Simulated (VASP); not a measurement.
# RbN (Pm-3m) in VASP: single point with r2SCAN

Aim: the single point of RbN with r2SCAN.

Everything below comes from runs of VASP 6.6.1. Logs are shortened: lines on timing, memory, paths and dates and some standing lists are left out, and cuts for length are marked.

**1. The cell of the first run**

The structure is cubic, space group Pm-3m (No. 221). Conventional cell: a = 3.783 Å, b = 3.783 Å, c = 3.783 Å, α = 90.00°, β = 90.00°, γ = 90.00°. Rb (site symmetry m-3m) has 8 N at 3.28 Å and 6 Rb at 3.78 Å within 4.3 Å. Within 4.3 Å of N (site symmetry m-3m) lie 8 Rb at 3.28 Å and 6 N at 3.78 Å.

**2. Single point, r2SCAN**

The input, POSCAR:

```
RbN
1.0
    3.7834590000      0.0000000000      0.0000000000
    0.0000000000      3.7834590000      0.0000000000
    0.0000000000      0.0000000000      3.7834590000
Rb N
1 1
Direct
    0.0000000000      0.0000000000      0.0000000000
    0.5000000000      0.5000000000      0.5000000000
```

The input, INCAR.step1:

```
PREC = Accurate ; ENCUT = 660
ISMEAR = 1 ; SIGMA = 0.0978
LREAL = F ; LASPH = T
NELM = 120 ; NBANDS = 14
GGA = PE ; ALGO = Normal
EDIFF = 1E-5 ; LWAVE = T
LCHARG = F ; GGA_COMPAT = F
```

The input, INCAR.step2:

```
PREC = Accurate ; ENCUT = 660
EDIFF = 1E-6 ; ISMEAR = 1
SIGMA = 0.0978 ; LREAL = F
LASPH = T ; NELM = 120
ALGO = Normal ; ISIF = 2
LWAVE = F ; LCHARG = T
METAGGA = R2SCAN ; LMIXTAU = T
LELF = T ; LVHAR = T
NBANDS = 14 ; ISTART = 1
GGA_COMPAT = F
```

The input, KPOINTS:

```
regular mesh
0
Gamma
  9 9 9
```

Potentials or basis: VASP PAW PBE potentials, release 64 (Rb_sv, N).

Run with:

```bash
$ cat potpaw_PBE.64/Rb_sv/POTCAR potpaw_PBE.64/N/POTCAR > POTCAR
$ cp INCAR.step1 INCAR
$ mpirun -np 1 vasp_std > vasp.out
$ cp INCAR.step2 INCAR
$ mpirun -np 1 vasp_std > vasp.out
```

OUTCAR:

```text
PREC = Accurate
   ENCUT = 660
   EDIFF = 1E-6
   ISMEAR = 1
   LREAL = F
   LASPH = T
   NELM = 120
   ISIF = 2
   METAGGA = R2SCAN
   ISTART = 1

 ion  position               nearest neighbor table
   1  0.000  0.000  0.000-   2 3.28   2 3.28   2 3.28   2 3.28   2 3.28   2 3.28   2 3.28   2 3.28

   2  0.500  0.500  0.500-   1 3.28   1 3.28   1 3.28   1 3.28   1 3.28   1 3.28   1 3.28   1 3.28

  LATTYP: Found a simple cubic cell.
 ALAT       =     3.7834590000

  Lattice vectors:

 A1 = (   3.7834590000,   0.0000000000,   0.0000000000)
 A2 = (   0.0000000000,   3.7834590000,   0.0000000000)
 A3 = (   0.0000000000,   0.0000000000,   3.7834590000)

Analysis of symmetry for initial positions (statically):
=====================================================================
 Subroutine PRICEL returns:
 Original cell was already a primitive cell.

 Routine SETGRP: Setting up the symmetry group for a
 simple cubic supercell.

 Subroutine GETGRP returns: Found 48 space group operations
 (whereof 48 operations were pure point group operations)
 out of a pool of 48 trial point group operations.

The static configuration has the point symmetry O_h .

Analysis of symmetry for dynamics (positions and initial velocities):
=====================================================================
 Subroutine PRICEL returns:
 Original cell was already a primitive cell.

 Routine SETGRP: Setting up the symmetry group for a
 simple cubic supercell.

 Subroutine GETGRP returns: Found 48 space group operations
 (whereof 48 operations were pure point group operations)
 out of a pool of 48 trial point group operations.

The dynamic configuration has the point symmetry O_h .

 Subroutine INISYM returns: Found 48 space group operations
 (whereof 48 operations are pure point group operations),
 and found     1 'primitive' translations

----------------------------------------------------------------------------------------

                                     Primitive cell

  volume of cell :      54.1586

  direct lattice vectors                    reciprocal lattice vectors
     3.783459000  0.000000000  0.000000000     0.264308401  0.000000000  0.000000000
     0.000000000  3.783459000  0.000000000     0.000000000  0.264308401  0.000000000
     0.000000000  0.000000000  3.783459000     0.000000000  0.000000000  0.264308401

  length of vectors
     3.783459000  3.783459000  3.783459000     0.264308401  0.264308401  0.264308401

  position of ions in fractional coordinates (direct lattice)
     0.000000000  0.000000000  0.000000000
     0.500000000  0.500000000  0.500000000

  ion indices of the primitive-cell ions
   primitive index   ion index
                 1           1
                 2           2

----------------------------------------------------------------------------------------

 KPOINTS: regular mesh

Automatic generation of k-mesh.
 Grid dimensions read from file:
 generate k-points for:    9    9    9

 Generating k-lattice:

  Cartesian coordinates                     Fractional coordinates (reciprocal lattice)
     0.029367600  0.000000000  0.000000000     0.111111111  0.000000000  0.000000000
     0.000000000  0.029367600  0.000000000     0.000000000  0.111111111  0.000000000
     0.000000000  0.000000000  0.029367600     0.000000000  0.000000000  0.111111111

  Length of vectors
     0.029367600  0.029367600  0.029367600

  Shift w.r.t. Gamma in fractional coordinates (k-lattice)
     0.000000000  0.000000000  0.000000000

 Subroutine IBZKPT returns following result:
 ===========================================

 Found     35 irreducible k-points:

 Following reciprocal coordinates:
            Coordinates               Weight
  0.000000  0.000000  0.000000      1.000000
  0.111111  0.000000  0.000000      6.000000
  0.222222  0.000000  0.000000      6.000000
  0.333333  0.000000  0.000000      6.000000
  0.444444  0.000000  0.000000      6.000000
  0.111111  0.111111  0.000000     12.000000
[... 16 lines left out ...]
  0.333333  0.333333  0.111111     24.000000
  0.444444  0.333333  0.111111     48.000000
 [... further k-points ...]
   k-points           NKPTS =     35   k-points in BZ     NKDIM =     35   number of bands    NBANDS=     14
   number of dos      NEDOS =    301   number of ions     NIONS =      2
   total plane-waves  NPLWV =  32768
   dimension x,y,z NGX =    32 NGY =   32 NGZ =   32
   dimension x,y,z NGXF=    64 NGYF=   64 NGZF=   64
   ions per type =               1   1
   NGX,Y,Z   is equivalent  to a cutoff of  14.06, 14.06, 14.06 a.u.
   NGXF,Y,Z  is equivalent  to a cutoff of  28.12, 28.12, 28.12 a.u.
 SYSTEM =  unknown system
   PREC   = accura    normal or accurate (medium, high low for compatibility)
   ISTART =      1    job   : 0-new  1-cont  2-samecut
   ICHARG =      0    charge: 1-file 2-atom 10-const
   ISPIN  =      1    spin polarized calculation?
   LNONCOLLINEAR =      F non collinear calculations
   LSORBIT =      F    spin-orbit coupling
   LASPH  =      T    aspherical Exc in radial PAW
   ENCUT  =  660.0 eV  48.51 Ry    6.96 a.u.   7.93  7.93  7.93*2*pi/ulx,y,z
   NELM   =    120;   NELMIN=  2; NELMDL=  0     # of ELM steps
   EDIFF  = 0.1E-05   stopping-criterion for ELM
   LREAL  =      F    real-space projection
   EDIFFG = 0.1E-04   stopping-criterion for IOM
   NSW    =      0    number of steps for IOM
   IBRION =     -1    ionic relax: 0-MD 1-quasi-New 2-CG
   NFREE  =      0    steps in history (QN), initial steepest desc. (CG)
   ISIF   =      2    stress and relaxation
   ISYM   =      2    0-nonsym 1-usesym 2-fastsym
   POTIM  = 0.5000    time-step for ionic-motion
   TEBEG  =    0.0;   TEEND  =   0.0 temperature during run
   PSTRESS=    0.0 pullay stress
   NELECT =      14.0000    total number of electrons
   NUPDOWN=      -1.0000    fix difference up-down
   EMIN   =  10.00;   EMAX   =-10.00  energy-range for DOS
   EFERMI =   0.00;   METHOD = LEGACY
   ISMEAR =     1;   SIGMA  =   0.10  broadening in eV -4-tet -1-fermi 0-gaus
   EFERMI_NEDOS =   21; number of points for ismear=-14 and -15
   IALGO  =     38    algorithm
   IMIX   =      4    mixing-type and parameters
     AMIX     =   0.40;   BMIX     =  1.00
     AMIX_MAG =   1.60;   BMIX_MAG =  1.00
  volume/ion in A,a.u.               =      27.08       182.74
  Fermi-wavevector in a.u.,A,eV,Ry     =   1.042866  1.970731 14.797279  1.087569
  Thomas-Fermi vector in A             =   2.177550
   LORBIT       =      0    0 simple, 1 ext, 2 COOP (PROOUT), +10 PAW based schemes
   METAGGA = R2SCAN    functional components
   LHFCALC =     F    Hartree Fock is set to
   AEXX    =    0.0000 exact exchange contribution
   IVDW    =     0    specifies the selected vdW correction
   LEPSILON=     F    determine dielectric tensor
   LRPA    =     F    only Hartree local field effects (RPA)
 non-spin polarized calculation
 Methfessel and Paxton  Order N= 1 SIGMA  =   0.10
  energy-cutoff  :      660.00
  volume of cell :       54.16
 maximum number of plane-waves:      2103
 NGX is ok and might be reduce to    32

 number of electron      14.0000000 magnetization

 Free energy of the ion-electron system (eV)
  ---------------------------------------------------
  ext. energy  EPLUGINS =         0.00000000
  ---------------------------------------------------
  free energy    TOTEN  =       -19.30013828 eV

  energy without entropy =      -19.30775905  energy(sigma->0) =      -19.30267854

 E-fermi :  -0.8623     XC(G=0):  -8.4146

 val. band max:       -0.8736635263   @ k =   0.1111   0.1111   0.0000
 cond. band min:      -0.8473153829   @ k =   0.4444   0.2222   0.2222
 fundamental gap:      0.0263481434
 Fermi energy:        -0.8623115634

 k-point     1 :       0.0000    0.0000    0.0000
  band No.  band energies     occupation
      1     -27.5295      2.00000
      2     -13.2336      2.00000
      3     -10.7980      2.00000
      4     -10.7980      2.00000
      5     -10.7980      2.00000
      6      -0.5727     -0.00023
      7      -0.5727     -0.00023
      8      -0.5727     -0.00023
      9       3.6569      0.00000
     10       5.1019      0.00000
     11       5.1019      0.00000
     12      10.7034      0.00000
     13      10.7034      0.00000
     14      10.7034      0.00000

 k-point     2 :       0.1111    0.0000    0.0000
  band No.  band energies     occupation
      1     -27.5231      2.00000
      2     -13.2527      2.00000
      3     -10.8286      2.00000
      4     -10.7889      2.00000
      5     -10.7889      2.00000
      6      -0.7861      0.03107
      7      -0.5865     -0.00049
      8      -0.5865     -0.00049
      9       3.9720      0.00000
     10       5.1921      0.00000
     11       5.3844      0.00000
     12      10.4877      0.00000
     13      10.4877      0.00000
     14      10.7529      0.00000

 k-point     3 :       0.2222    0.0000    0.0000
  band No.  band energies     occupation
      1     -27.5070      2.00000
      2     -13.3057      2.00000
      3     -10.8961      2.00000
      4     -10.7659      2.00000
      5     -10.7659      2.00000
      6      -1.2497      2.00000
      7      -0.6223     -0.00284
      8      -0.6223     -0.00284
      9       4.7508      0.00000
     10       5.4449      0.00000
     11       6.1196      0.00000
     12      10.0445      0.00000
     13      10.0445      0.00000
     14      10.8842      0.00000

 k-point     4 :       0.3333    0.0000    0.0000
  band No.  band energies     occupation
      1     -27.4886      2.00000
      2     -13.3735      2.00000
      3     -10.9566      2.00000
      4     -10.7394      2.00000
      5     -10.7394      2.00000
      6      -1.6932      2.00000
      7      -0.6649     -0.01504
      8      -0.6649     -0.01504
      9       5.6724      0.00000
     10       5.7920      0.00000
     11       7.0075      0.00000
     12       9.6543      0.00000
     13       9.6543      0.00000
     14      11.0454      0.00000

 k-point     5 :       0.4444    0.0000    0.0000
  band No.  band energies     occupation
      1     -27.4765      2.00000
      2     -13.4218      2.00000
      3     -10.9873      2.00000
      4     -10.7219      2.00000
      5     -10.7219      2.00000
      6      -1.9515      2.00000
      7      -0.6936     -0.03493
      8      -0.6936     -0.03493
      9       6.0733      0.00000
     10       6.3595      0.00000
     11       7.5783      0.00000
[... 276 lines left out ...]
 k-point    22 :       0.4444    0.2222    0.1111
  band No.  band energies     occupation
      1     -27.4499      2.00000
      2     -13.2546      2.00000
      3     -11.1448      2.00000
      4     -10.9818      2.00000
      5     -10.7735      2.00000
      6      -1.6213      2.00000
      7      -0.9991      2.06363
      8      -0.6935     -0.03488
      9       6.2499      0.00000
     10       6.7690      0.00000
     11       7.4517      0.00000
     12       8.6051      0.00000
     13       9.3636      0.00000
     14       9.7350      0.00000

 k-point    23 :       0.3333    0.3333    0.1111
  band No.  band energies     occupation
      1     -27.4443      2.00000
      2     -13.1835      2.00000
      3     -11.2212      2.00000
      4     -11.0637      2.00000
      5     -10.7639      2.00000
      6      -1.3827      2.00000
      7      -1.1669      2.00010
      8      -0.7065     -0.04679
      9       5.9993      0.00000
     10       6.5447      0.00000
     11       8.4606      0.00000
     12       8.7579      0.00000
     13       8.8682      0.00000
     14       8.9476      0.00000

 k-point    24 :       0.4444    0.3333    0.1111
  band No.  band energies     occupation
      1     -27.4329      2.00000
      2     -13.1353      2.00000
      3     -11.2618      2.00000
      4     -11.1808      2.00000
      5     -10.7511      2.00000
      6      -1.4369      2.00000
      7      -1.1880      2.00003
      8      -0.6807     -0.02471
      9       6.0128      0.00000
     10       6.3323      0.00000
     11       8.5158      0.00000
     12       8.7168      0.00000
     13       8.8151      0.00000
     14       9.9591      0.00000

 [... further k-points ...]

------------------------ aborting loop because EDIFF is reached ----------------------------------------

  FORCE on cell =-STRESS in cart. coord.  units (eV):
  Direction    XX          YY          ZZ          XY          YZ          ZX
  --------------------------------------------------------------------------------------
  -------------------------------------------------------------------------------------
  Total       -1.4008697     -1.4008697     -1.4008697      0.0000000      0.0000000     -0.0000000
  in kB      -41.4420492    -41.4420492    -41.4420492      0.0000000      0.0000000     -0.0000000
  external PRESSURE =     -41.4420492 kB  Pullay stress =       0.0000000 kB

 VOLUME and BASIS-vectors are now :
 -----------------------------------------------------------------------------
  energy-cutoff  :      660.00
  volume of cell :       54.16
      direct lattice vectors                 reciprocal lattice vectors
     3.783459000  0.000000000  0.000000000     0.264308401  0.000000000  0.000000000
     0.000000000  3.783459000  0.000000000     0.000000000  0.264308401  0.000000000
     0.000000000  0.000000000  3.783459000     0.000000000  0.000000000  0.264308401

 POSITION                                       TOTAL-FORCE (eV/Angst)
 -----------------------------------------------------------------------------------
      0.00000      0.00000      0.00000         0.000000      0.000000      0.000000
      1.89173      1.89173      1.89173         0.000000      0.000000      0.000000
 -----------------------------------------------------------------------------------
    total drift:                                0.000000      0.000000     -0.000000

  FREE ENERGIE OF THE ION-ELECTRON SYSTEM (eV)
  ---------------------------------------------------
  free  energy   TOTEN  =       -19.3001382806 eV

  energy  without entropy=      -19.3077590546  energy(sigma->0) =      -19.30267854
```

Wall time 1.7 min (1 thread of Intel Xeon 8481C, shared host); peak memory 0.2 GiB.

Results:

```
Free energy            : -19.3001 eV
Pressure               : -4.1 GPa
Band gap on the k mesh : zero (bands 7 and 8 overlap by 1.05 eV)
```

Caveat: the cell stands under tension; the PAW data sets were made with another functional, which shifts forces and pressure a little.

The gap in the log of VASP goes by the Fermi energy; the results here count the filled bands.